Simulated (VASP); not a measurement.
# SmInO (Pmmm) in VASP: relaxation of cell and atoms with PBE

Aim: the relaxation of cell and atoms of SmInO with PBE.

Everything below comes from runs of VASP 6.6.1. Logs are shortened: lines on timing, memory, paths and dates and some standing lists are left out, and cuts for length are marked.

### Step 1. The cell of the first run

Symmetry: Pmmm, No. 47, orthorhombic system. The conventional cell has a = 3.601 Å, b = 4.227 Å, c = 5.325 Å, α = 90.00°, β = 90.00°, γ = 90.00°. Within 4.3 Å of Sm (site symmetry mmm) lie 4 In at 3.21 Å and 4 Sm at 3.60 to 4.23 Å and 8 O at 3.85 Å. In (site symmetry mmm) has 2 O at 2.11 Å within 2.8 Å. O (site symmetry mmm) has 2 In at 2.11 Å within 2.8 Å.

The cell was generated, and may not be a known phase.

### Step 2. Relaxation of cell and atoms, PBE

Contents of INCAR:

```
SYSTEM = SmInO
PREC     = Accurate       ! precision mode
ENCUT    = 600            ! plane-wave cutoff, eV
EDIFF    = 1E-7           ! SCF threshold, eV
ISMEAR   = 0              ! smearing method
SIGMA    = 0.1            ! smearing width, eV
LREAL    = .False.        ! projectors in reciprocal space
LASPH    = .True.         ! aspherical terms in the spheres
NELM     = 200            ! most SCF steps
ALGO     = Normal         ! electronic algorithm
ISIF     = 3              ! what is computed and relaxed
LWAVE    = .False.        ! write WAVECAR
LCHARG   = .False.        ! write CHGCAR
GGA      = PE             ! functional
IBRION   = 2              ! ionic algorithm
NSW      = 100            ! ionic steps
EDIFFG   = -0.01          ! ionic threshold
GGA_COMPAT= .False.      
NELMIN   = 4            
LMAXMIX  = 6              ! l up to which the mixer works
```

Contents of KPOINTS:

```
regular mesh
0
Gamma
  14 12 10
  0 0 0
```

Contents of POSCAR:

```
SmInO
1.0
    3.6008548544      0.0000000000      0.0000000000
    0.0000000000      4.2270365019      0.0000000000
    0.0000000000      0.0000000000      5.3250379118
Sm In O
1 1 1
Direct
    0.0000000000      0.0000000000      0.0000000000
    0.5000000000      0.0000000000      0.5000000000
    0.5000000000      0.5000000000      0.5000000000
```

Potentials or basis: VASP PAW PBE potentials, release 64 (Sm_3, In_d, O), 4f in core.

Run with:

```console
cat potpaw_PBE.64/Sm_3/POTCAR potpaw_PBE.64/In_d/POTCAR potpaw_PBE.64/O/POTCAR > POTCAR
mpirun -np 1 vasp_std > vasp.out
```

OUTCAR:

```text
SYSTEM = SmInO
   PREC = Accurate
   ENCUT = 600
   EDIFF = 1E-7
   ISMEAR = 0
   LREAL = .False.
   LASPH = .True.
   NELM = 200
   ISIF = 3
   GGA = PE
   IBRION = 2
   NSW = 100
   EDIFFG = -0.01
   NELMIN = 4

 ion  position               nearest neighbor table
   1  0.000  0.000  0.000-   2 3.21   2 3.21   2 3.21   2 3.21
   2  0.500  0.000  0.500-   3 2.11   3 2.11   1 3.21   1 3.21   1 3.21   1 3.21
   3  0.500  0.500  0.500-   2 2.11   2 2.11

  LATTYP: Found a simple orthorhombic cell.
 ALAT       =     3.6008548544
 B/A-ratio  =     1.1738980528
 C/A-ratio  =     1.4788260363

  Lattice vectors:

 A1 = (   3.6008548544,   0.0000000000,   0.0000000000)
 A2 = (   0.0000000000,   4.2270365019,   0.0000000000)
 A3 = (   0.0000000000,   0.0000000000,   5.3250379118)

Analysis of symmetry for initial positions (statically):
=====================================================================
 Subroutine PRICEL returns:
 Original cell was already a primitive cell.

 Routine SETGRP: Setting up the symmetry group for a
 simple orthorhombic supercell.

 Subroutine GETGRP returns: Found  8 space group operations
 (whereof  8 operations were pure point group operations)
 out of a pool of  8 trial point group operations.

The static configuration has the point symmetry D_2h.

Analysis of symmetry for dynamics (positions and initial velocities):
=====================================================================
 Subroutine PRICEL returns:
 Original cell was already a primitive cell.

 Routine SETGRP: Setting up the symmetry group for a
 simple orthorhombic supercell.

 Subroutine GETGRP returns: Found  8 space group operations
 (whereof  8 operations were pure point group operations)
 out of a pool of  8 trial point group operations.

The dynamic configuration has the point symmetry D_2h.

 Subroutine INISYM returns: Found  8 space group operations
 (whereof  8 operations are pure point group operations),
 and found     1 'primitive' translations

----------------------------------------------------------------------------------------

                                     Primitive cell

  volume of cell :      81.0521

  direct lattice vectors                    reciprocal lattice vectors
     3.600854854  0.000000000  0.000000000     0.277711832  0.000000000  0.000000000
     0.000000000  4.227036502  0.000000000     0.000000000  0.236572360  0.000000000
     0.000000000  0.000000000  5.325037912     0.000000000  0.000000000  0.187792090
[... 96 lines left out ...]
   PSTRESS=    0.0 pullay stress
   NELECT =      30.0000    total number of electrons
   NUPDOWN=      -1.0000    fix difference up-down
   EMIN   =  10.00;   EMAX   =-10.00  energy-range for DOS
   EFERMI =   0.00;   METHOD = LEGACY
   ISMEAR =     0;   SIGMA  =   0.10  broadening in eV -4-tet -1-fermi 0-gaus
   EFERMI_NEDOS =   21; number of points for ismear=-14 and -15
   IALGO  =     38    algorithm
   IMIX   =      4    mixing-type and parameters
     AMIX     =   0.40;   BMIX     =  1.00
     AMIX_MAG =   1.60;   BMIX_MAG =  1.00
  volume/ion in A,a.u.               =      27.02       182.32
  Fermi-wavevector in a.u.,A,eV,Ry     =   1.175422  2.221225 18.798038  1.381617
  Thomas-Fermi vector in A             =   2.311803
   LORBIT       =      0    0 simple, 1 ext, 2 COOP (PROOUT), +10 PAW based schemes
   GGA     = PE    functional components
   LHFCALC =     F    Hartree Fock is set to
   AEXX    =    0.0000 exact exchange contribution
   IVDW    =     0    specifies the selected vdW correction
   LEPSILON=     F    determine dielectric tensor
   LRPA    =     F    only Hartree local field effects (RPA)
 conjugate gradient relaxation of ions
 non-spin polarized calculation
 Gauss-broadening in eV      SIGMA  =   0.10
  energy-cutoff  :      600.00
  volume of cell :       81.05
 maximum number of plane-waves:      2730
 NGX is ok and might be reduce to    30
   NGX = 15   NGY = 17   NGZ = 21

--------------------------------------- Ionic step        1  -------------------------------------------

 number of electron      30.0000003 magnetization

 Free energy of the ion-electron system (eV)
  ---------------------------------------------------
  ext. energy  EPLUGINS =         0.00000000
  ---------------------------------------------------
  free energy    TOTEN  =       -12.34638984 eV

  energy without entropy =      -12.32932647  energy(sigma->0) =      -12.33785815

------------------------ aborting loop because EDIFF is reached ----------------------------------------

  FORCE on cell =-STRESS in cart. coord.  units (eV):
  Direction    XX          YY          ZZ          XY          YZ          ZX
  --------------------------------------------------------------------------------------
  -------------------------------------------------------------------------------------
  Total       -0.1733269      0.3563574      0.0702043      0.0000000      0.0000000      0.0000000
  in kB       -3.4261961      7.0442069      1.3877458      0.0000000      0.0000000      0.0000000
  external PRESSURE =       1.6685855 kB  Pullay stress =       0.0000000 kB
[... 209 lines left out ...]
--------------------------------------- Ionic step        7  -------------------------------------------

 number of electron      30.0000008 magnetization

 Free energy of the ion-electron system (eV)
  ---------------------------------------------------
  ext. energy  EPLUGINS =         0.00000000
  ---------------------------------------------------
  free energy    TOTEN  =       -12.34810933 eV

  energy without entropy =      -12.33124786  energy(sigma->0) =      -12.33967859

 E-fermi :   3.4111     XC(G=0):  -9.0900

 val. band max:        3.4080903093   @ k =   0.2857   0.1667   0.4000
 cond. band min:       3.4127336331   @ k =   0.2143   0.0833   0.4000
 fundamental gap:      0.0046433238
 Fermi energy:         3.4110557667

 k-point     1 :       0.0000    0.0000    0.0000
  band No.  band energies     occupation
      1     -38.5841      2.00000
      2     -18.0512      2.00000
      3     -17.9675      2.00000
      4     -17.5869      2.00000
      5     -14.5491      2.00000
      6     -10.7808      2.00000
[... 505 lines left out ...]
      6     -10.7378      2.00000
[... 11 lines left out ...]
     18       4.2602      0.00000
     19       5.5850      0.00000

 [... further k-points ...]

------------------------ aborting loop because EDIFF is reached ----------------------------------------

  FORCE on cell =-STRESS in cart. coord.  units (eV):
  Direction    XX          YY          ZZ          XY          YZ          ZX
  --------------------------------------------------------------------------------------
  -------------------------------------------------------------------------------------
  Total       -0.0091106      0.0209915      0.0231936      0.0000000      0.0000000      0.0000000
  in kB       -0.1804902      0.4158634      0.4594879      0.0000000      0.0000000      0.0000000
  external PRESSURE =       0.2316204 kB  Pullay stress =       0.0000000 kB
[... 18 lines left out ...]
  FREE ENERGIE OF THE ION-ELECTRON SYSTEM (eV)
  ---------------------------------------------------
  free  energy   TOTEN  =       -12.3481093301 eV

  energy  without entropy=      -12.3312478586  energy(sigma->0) =      -12.33967859

 reached required accuracy - stopping structural energy minimisation
```

CONTCAR:

```text
SmInO
   1.00000000000000
     3.5682194985924487    0.0000000000000000    0.0000000000000000
    -0.0000000000000000    4.2433601541348027    0.0000000000000000
     0.0000000000000000    0.0000000000000000    5.3412482343973542
  Sm              In              O
     1     1     1
Direct
     0.0000000000000000    0.0000000000000000    0.0000000000000000
     0.5000000000000000    0.0000000000000000    0.5000000000000000
     0.5000000000000000    0.5000000000000000    0.5000000000000000

  0.00000000E+00  0.00000000E+00  0.00000000E+00
  0.00000000E+00  0.00000000E+00  0.00000000E+00
  0.00000000E+00  0.00000000E+00  0.00000000E+00
```

Run time: 34 min. Hardware: 1 thread of Intel Xeon 6975P-C (Granite Rapids), shared host; peak memory 0.8 GiB.

What came out:

| Quantity | Value |
| --- | --- |
| Free energy | -12.3481 eV |
| Relaxed volume | 26.96 Å³/atom |
| Relaxed cell | a = 3.568 Å, b = 4.243 Å, c = 5.341 Å, α = 90.00°, β = 90.00°, γ = 90.00° |
| Space group after relaxing (to 0.1 Å) | Pmmm (No. 47) |
| Energy gained by relaxing | 0.6 meV/atom |
| Ionic steps | 7 |
| Pressure after relaxing | 0.0 GPa |
| Band gap on the k mesh | zero (bands 15 and 16 overlap by 1.36 eV) |

Step by step:
```tsv
step	energy change (eV)	largest force (eV/Å)	pressure (GPa)	volume (Å³)
1	0.0000	0.0000	0.17	81.05
2	-0.0011	0.0000	-0.21	81.38
3	-0.0012	0.0000	-0.17	81.35
4	-0.0015	0.0000	-0.06	81.07
5	-0.0016	0.0000	0.01	80.88
6	-0.0017	0.0000	0.02	80.88
7	-0.0017	0.0000	0.02	80.87
```

Final structure:
```
Sm In O
1.0
     3.56822    0.00000    0.00000
     0.00000    4.24336    0.00000
     0.00000    0.00000    5.34125
Sm In O
1 1 1
Cartesian
  0.0000 0.0000 0.0000
  1.7841 0.0000 2.6706
  1.7841 2.1217 2.6706
```

Caveat: spin-orbit coupling is left out, which moves the levels of the heavy elements; the 4f electrons are frozen in the core, so they carry no moment and show no levels; the run has no spin polarisation.
